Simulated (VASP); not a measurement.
Crystal: Bi.

```
Bi
1.0
     0.00000    2.51588    2.51588
     2.51588    0.00000    2.51588
     2.51588    2.51588    0.00000
Bi
1
Direct
  0.00000 0.00000 0.00000
```

This isn't the form of Bi at room conditions, which is rhombohedral.

- Program: VASP 6.6.1
- Task: relaxation of cell and atoms
- Functional: BLYP
- Potentials or basis: VASP PAW PBE potentials, release 64 (Bi_d)
- Cutoff: 500 eV
- k mesh: 11 × 11 × 11
- Occupations: fermi-dirac, width 0.1 eV
- Spin: no spin polarisation

At the start: pressure 4.2 GPa; volume 31.85 Å³/atom.

Question: Where does the relaxation end?

Answer: Over 3 steps the energy falls by 34.1 meV/atom and the volume is 34.68 Å³/atom (+8.9 %); space group Fm-3m (No. 225, to 0.1 Å) before and after.

The path:
```csv
step,energy change (eV),largest force (eV/Å),pressure (GPa),volume (Å³)
1,0.0000,0.0000,4.17,31.85
2,-0.0298,0.0000,-1.19,35.82
3,-0.0341,0.0000,0.01,34.68
```

Final structure:
```
CELL_PARAMETERS angstrom
0.00000 2.58837 2.58837
2.58837 0.00000 2.58837
2.58837 2.58837 0.00000
ATOMIC_POSITIONS crystal
Bi 0.00000 0.00000 0.00000
```

Caveat: the PAW data sets were made with another functional, which shifts forces and pressure a little.

Time and hardware: the BLYP cell relaxation behind this took 83 s on one MPI rank of Intel Xeon 8481C. Command: `mpirun -np 1 vasp_std > vasp.out`. The host was shared, so the time is rough.
